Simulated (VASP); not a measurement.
Here is a VASP 6.6.1 calculation.

Contents of INCAR:

```
PREC = Accurate ; ENCUT = 500
EDIFF = 1E-6 ; ISMEAR = 0
SIGMA = 0.1 ; LREAL = F
LASPH = T ; NELM = 120
ALGO = Normal ; ISIF = 2
LWAVE = F ; LCHARG = F
GGA = PE ; NBANDS = 21
GGA_COMPAT = F
```

The input KPOINTS:

```
Automatic mesh
0
Gamma
  12 12 12
```

Contents of POSCAR:

```
Ge
1.0
    0.0000000000      2.8808467963      2.8808467963
    2.8808467963      0.0000000000      2.8808467963
    2.8808467963      2.8808467963      0.0000000000
Ge
2
Direct
    0.0000000000      0.0000000000      0.0000000000
    0.2500000000      0.2500000000      0.2500000000
```

Potentials or basis: VASP PAW PBE potentials, release 64 (Ge_d).

Launch:

```bash
$ cat potpaw_PBE.64/Ge_d/POTCAR > POTCAR
$ mpirun -np 1 vasp_std > vasp.out
```

(1) What does it give for the band gap on the k mesh?

(2) Estimate the pressure.

## Answers

(1) zero (filled and empty bands touch).

(2) -0.1 GPa.

Caveat: semilocal functionals underestimate gaps, and a narrow one can read as zero.

The PBE single point behind this (2 atoms in its input) took 60 s on one MPI rank of Intel Xeon 8259CL. The host was shared, so the time is rough.
